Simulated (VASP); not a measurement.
# Ru (Im-3m) in VASP: notebook

Runs on Ru. Level: PBE. Tasks: single point, relaxation of cell and atoms.

Program: VASP 6.6.1. These are calculated values, not measurements. Logs are shortened: lines on timing, memory, paths and dates and some standing lists are left out, and cuts for length are marked.

### Step 1. The cell of the first run

Symmetry: Im-3m, No. 229, cubic system. Conventional cell: a = 3.053 Å, b = 3.053 Å, c = 3.053 Å, α = 90.00°, β = 90.00°, γ = 90.00°. Within 3.5 Å of Ru (site symmetry m-3m) lie 14 Ru at 2.64 to 3.05 Å.

This isn't the form of Ru at room conditions, which is hcp.

### Step 2. Single point, PBE

Input file INCAR:

```
SYSTEM = Ru
PREC = Accurate
ENCUT = 520
EDIFF = 1E-6
ISMEAR = 0
SIGMA = 0.1
LREAL = .FALSE.
LASPH = .TRUE.
NELM = 60
ALGO = Fast
ISIF = 2
LWAVE = .FALSE.
LCHARG = .FALSE.
GGA = PE
NBANDS = 13
```

Input file KPOINTS:

```
Automatic mesh
0
G
  20 20 20
  0 0 0
```

Input file POSCAR:

```
Ru
1.0
   -1.5267144994      1.5267144994      1.5267144994
    1.5267144994     -1.5267144994      1.5267144994
    1.5267144994      1.5267144994     -1.5267144994
Ru
1
Direct
    0.0000000000      0.0000000000      0.0000000000
```

Potentials or basis: VASP PAW PBE potentials, release 64 (Ru_pv).

On the command line:

```sh
$ cat potpaw_PBE.64/Ru_pv/POTCAR > POTCAR
$ mpirun -np 1 vasp_std > vasp.out
```

OUTCAR:

```text
SYSTEM = Ru
   PREC = Accurate
   ENCUT = 520
   EDIFF = 1E-6
   ISMEAR = 0
   LREAL = .FALSE.
   LASPH = .TRUE.
   NELM = 60
   ISIF = 2
   GGA = PE

 ion  position               nearest neighbor table
   1  0.000  0.000  0.000-

  LATTYP: Found a body centered cubic cell.
 ALAT       =     3.0534289988

  Lattice vectors:

 A1 = (  -1.5267144994,   1.5267144994,   1.5267144994)
 A2 = (   1.5267144994,  -1.5267144994,   1.5267144994)
 A3 = (   1.5267144994,   1.5267144994,  -1.5267144994)

Analysis of symmetry for initial positions (statically):
=====================================================================
 Subroutine PRICEL returns:
 Original cell was already a primitive cell.

 Routine SETGRP: Setting up the symmetry group for a
 body centered cubic supercell.

 Subroutine GETGRP returns: Found 48 space group operations
 (whereof 48 operations were pure point group operations)
 out of a pool of 48 trial point group operations.

The static configuration has the point symmetry O_h .

Analysis of symmetry for dynamics (positions and initial velocities):
=====================================================================
 Subroutine PRICEL returns:
 Original cell was already a primitive cell.

 Routine SETGRP: Setting up the symmetry group for a
 body centered cubic supercell.

 Subroutine GETGRP returns: Found 48 space group operations
 (whereof 48 operations were pure point group operations)
 out of a pool of 48 trial point group operations.

The dynamic configuration has the point symmetry O_h .

 Subroutine INISYM returns: Found 48 space group operations
 (whereof 48 operations are pure point group operations),
 and found     1 'primitive' translations

----------------------------------------------------------------------------------------

                                     Primitive cell

  volume of cell :      14.2342

  direct lattice vectors                    reciprocal lattice vectors
    -1.526714499  1.526714499  1.526714499     0.000000000  0.327500656  0.327500656
     1.526714499 -1.526714499  1.526714499     0.327500656  0.000000000  0.327500656
     1.526714499  1.526714499 -1.526714499     0.327500656  0.327500656  0.000000000

  length of vectors
     2.644347082  2.644347082  2.644347082     0.463155869  0.463155869  0.463155869

  position of ions in fractional coordinates (direct lattice)
     0.000000000  0.000000000  0.000000000

  ion indices of the primitive-cell ions
   primitive index   ion index
                 1           1

----------------------------------------------------------------------------------------

 KPOINTS: Automatic mesh

Automatic generation of k-mesh.
 Grid dimensions read from file:
 generate k-points for:   20   20   20

 Generating k-lattice:

  Cartesian coordinates                     Fractional coordinates (reciprocal lattice)
     0.000000000  0.016375033  0.016375033     0.050000000  0.000000000  0.000000000
     0.016375033  0.000000000  0.016375033     0.000000000  0.050000000  0.000000000
     0.016375033  0.016375033  0.000000000     0.000000000  0.000000000  0.050000000

  Length of vectors
     0.023157793  0.023157793  0.023157793

  Shift w.r.t. Gamma in fractional coordinates (k-lattice)
     0.000000000  0.000000000  0.000000000

 Subroutine IBZKPT returns following result:
 ===========================================

 Found    256 irreducible k-points:

 Following reciprocal coordinates:
            Coordinates               Weight
  0.000000  0.000000  0.000000      1.000000
  0.050000  0.000000  0.000000     12.000000
  0.100000  0.000000  0.000000     12.000000
  0.150000  0.000000  0.000000     12.000000
  0.200000  0.000000  0.000000     12.000000
  0.250000  0.000000  0.000000     12.000000
[... 16 lines left out ...]
  0.200000  0.100000 -0.000000     48.000000
  0.250000  0.100000  0.000000     48.000000
 [... further k-points ...]
   k-points           NKPTS =    256   k-points in BZ     NKDIM =    256   number of bands    NBANDS=     13
   number of dos      NEDOS =    301   number of ions     NIONS =      1
   total plane-waves  NPLWV =   8000
   dimension x,y,z NGX =    20 NGY =   20 NGZ =   20
   dimension x,y,z NGXF=    40 NGYF=   40 NGZF=   40
   ions per type =               1
   NGX,Y,Z   is equivalent  to a cutoff of  12.57, 12.57, 12.57 a.u.
   NGXF,Y,Z  is equivalent  to a cutoff of  25.15, 25.15, 25.15 a.u.
 SYSTEM =  Ru
   PREC   = accura    normal or accurate (medium, high low for compatibility)
   ISTART =      0    job   : 0-new  1-cont  2-samecut
   ICHARG =      2    charge: 1-file 2-atom 10-const
   ISPIN  =      1    spin polarized calculation?
   LNONCOLLINEAR =      F non collinear calculations
   LSORBIT =      F    spin-orbit coupling
   LASPH  =      T    aspherical Exc in radial PAW
   ENCUT  =  520.0 eV  38.22 Ry    6.18 a.u.   4.92  4.92  4.92*2*pi/ulx,y,z
   NELM   =     60;   NELMIN=  2; NELMDL= -5     # of ELM steps
   EDIFF  = 0.1E-05   stopping-criterion for ELM
   LREAL  =      F    real-space projection
   EDIFFG = 0.1E-04   stopping-criterion for IOM
   NSW    =      0    number of steps for IOM
   IBRION =     -1    ionic relax: 0-MD 1-quasi-New 2-CG
   NFREE  =      0    steps in history (QN), initial steepest desc. (CG)
   ISIF   =      2    stress and relaxation
   ISYM   =      2    0-nonsym 1-usesym 2-fastsym
   POTIM  = 0.5000    time-step for ionic-motion
   TEBEG  =    0.0;   TEEND  =   0.0 temperature during run
   PSTRESS=    0.0 pullay stress
   NELECT =      14.0000    total number of electrons
   NUPDOWN=      -1.0000    fix difference up-down
   EMIN   =  10.00;   EMAX   =-10.00  energy-range for DOS
   EFERMI =   0.00;   METHOD = LEGACY
   ISMEAR =     0;   SIGMA  =   0.10  broadening in eV -4-tet -1-fermi 0-gaus
   EFERMI_NEDOS =   21; number of points for ismear=-14 and -15
   IALGO  =     68    algorithm
   IMIX   =      4    mixing-type and parameters
     AMIX     =   0.40;   BMIX     =  1.00
     AMIX_MAG =   1.60;   BMIX_MAG =  1.00
  volume/ion in A,a.u.               =      14.23        96.06
  Fermi-wavevector in a.u.,A,eV,Ry     =   1.628070  3.076606 36.063755  2.650611
  Thomas-Fermi vector in A             =   2.720761
   LORBIT       =      0    0 simple, 1 ext, 2 COOP (PROOUT), +10 PAW based schemes
   GGA     = PE    functional components
   LHFCALC =     F    Hartree Fock is set to
   AEXX    =    0.0000 exact exchange contribution
   IVDW    =     0    specifies the selected vdW correction
   LEPSILON=     F    determine dielectric tensor
   LRPA    =     F    only Hartree local field effects (RPA)
 non-spin polarized calculation
 RMM-DIIS sequential band-by-band and
 Gauss-broadening in eV      SIGMA  =   0.10
  energy-cutoff  :      520.00
  volume of cell :       14.23
 maximum number of plane-waves:       398
   NGX =  9   NGY =  9   NGZ =  9

 number of electron      14.0000005 magnetization

 Free energy of the ion-electron system (eV)
  ---------------------------------------------------
  ext. energy  EPLUGINS =         0.00000000
  ---------------------------------------------------
  free energy    TOTEN  =        -8.61013209 eV

  energy without entropy =       -8.59926786  energy(sigma->0) =       -8.60469997

 E-fermi :  12.1465     XC(G=0): -13.8166

 val. band max:       12.1406247226   @ k =   0.4000   0.1500   0.0500
 cond. band min:      12.1573365502   @ k =   0.1500   0.0500   0.0000
 fundamental gap:      0.0167118275
 Fermi energy:        12.1464584352

 k-point     1 :       0.0000    0.0000    0.0000
  band No.  band energies     occupation
      1     -30.4044      2.00000
      2     -30.4044      2.00000
      3     -30.4044      2.00000
      4       4.2898      2.00000
      5       9.4246      2.00000
      6       9.4246      2.00000
      7       9.4246      2.00000
      8      12.0629      1.76282
      9      12.0629      1.76282
     10      22.7158      0.00000
     11      29.2848      0.00000
     12      29.2848      0.00000
     13      29.2848      0.00000

 k-point     2 :       0.0500    0.0000    0.0000
  band No.  band energies     occupation
      1     -30.4281      2.00000
      2     -30.4120      2.00000
      3     -30.4045      2.00000
      4       4.3982      2.00000
      5       9.3752      2.00000
      6       9.4219      2.00000
      7       9.5166      2.00000
      8      11.9967      1.96583
      9      12.0658      1.74590
     10      22.7158      0.00000
     11      29.3440      0.00000
     12      29.3982      0.00000
     13      29.4519      0.00000

 k-point     3 :       0.1000    0.0000    0.0000
  band No.  band energies     occupation
      1     -30.4967      2.00000
      2     -30.4342      2.00000
      3     -30.4046      2.00000
      4       4.7120      2.00000
      5       9.2345      2.00000
      6       9.4073      2.00000
      7       9.7889      2.00000
      8      11.8350      1.99999
      9      12.0764      1.67853
     10      22.7158      0.00000
     11      29.4720      0.00000
     12      29.6497      0.00000
     13      29.9422      0.00000
[... 305 lines left out ...]
 k-point    23 :       0.2000    0.1000   -0.0000
  band No.  band energies     occupation
      1     -30.9054      2.00000
      2     -30.5602      2.00000
      3     -30.4367      2.00000
      4       6.4973      2.00000
      5       8.5486      2.00000
      6       9.1151      2.00000
      7      11.4335      2.00000
      8      12.0183      1.92998
      9      12.3920      0.00051
     10      22.7156      0.00000
     11      28.3602      0.00000
     12      28.7021      0.00000
     13      32.3077      0.00000

 k-point    24 :       0.2500    0.1000    0.0000
  band No.  band energies     occupation
      1     -31.0296      2.00000
      2     -30.6142      2.00000
      3     -30.4385      2.00000
      4       6.7172      2.00000
      5       8.3011      2.00000
      6       9.5114      2.00000
      7      11.5564      2.00000
      8      12.4217      0.00010
      9      12.9794      0.00000
     10      22.7155      0.00000
     11      26.8841      0.00000
     12      27.9044      0.00000
     13      32.5958      0.00000

 [... further k-points ...]

------------------------ aborting loop because EDIFF is reached ----------------------------------------

  FORCE on cell =-STRESS in cart. coord.  units (eV):
  Direction    XX          YY          ZZ          XY          YZ          ZX
  --------------------------------------------------------------------------------------
  -------------------------------------------------------------------------------------
  Total       -0.0090147     -0.0090147     -0.0090147      0.0000000      0.0000000      0.0000000
  in kB       -1.0146790     -1.0146790     -1.0146790      0.0000000      0.0000000      0.0000000
  external PRESSURE =      -1.0146790 kB  Pullay stress =       0.0000000 kB

 VOLUME and BASIS-vectors are now :
 -----------------------------------------------------------------------------
  energy-cutoff  :      520.00
  volume of cell :       14.23
      direct lattice vectors                 reciprocal lattice vectors
    -1.526714499  1.526714499  1.526714499     0.000000000  0.327500656  0.327500656
     1.526714499 -1.526714499  1.526714499     0.327500656  0.000000000  0.327500656
     1.526714499  1.526714499 -1.526714499     0.327500656  0.327500656  0.000000000

 POSITION                                       TOTAL-FORCE (eV/Angst)
 -----------------------------------------------------------------------------------
      0.00000      0.00000      0.00000        -0.000000     -0.000000      0.000000
 -----------------------------------------------------------------------------------
    total drift:                                0.000000     -0.000000      0.000000

  FREE ENERGIE OF THE ION-ELECTRON SYSTEM (eV)
  ---------------------------------------------------
  free  energy   TOTEN  =        -8.6101320883 eV

  energy  without entropy=       -8.5992678571  energy(sigma->0) =       -8.60469997
```

It took 14 s on 1 thread of Intel Xeon 6975P-C (Granite Rapids), shared host; peak memory 0.16 GiB.

What came out:

```yaml
Free_energy: -8.6101 eV
Pressure: -0.1 GPa
Band_gap_on_the_k_mesh: zero (bands 7 and 8 overlap by 3.45 eV)
```

Levels at points of the mesh, in eV from the Fermi level:
| k point | band 4 | band 5 | band 6 | band 7 | band 8 | band 9 | band 10 | band 11 |
| --- | --- | --- | --- | --- | --- | --- | --- | --- |
| (0.00, 0.00, 0.00) | -7.86 | -2.72 | -2.72 | -2.72 | -0.08 | -0.08 | 10.57 | 17.14 |
| (0.50, 0.00, 0.00) | -6.01 | -4.42 | -0.11 | 0.36 | 1.18 | 2.35 | 9.99 | 10.57 |
| (0.50, 0.50, 0.50) | -6.08 | -6.08 | 1.76 | 1.76 | 1.76 | 9.23 | 9.23 | 9.23 |

(Part 1 of 2 ends here.)
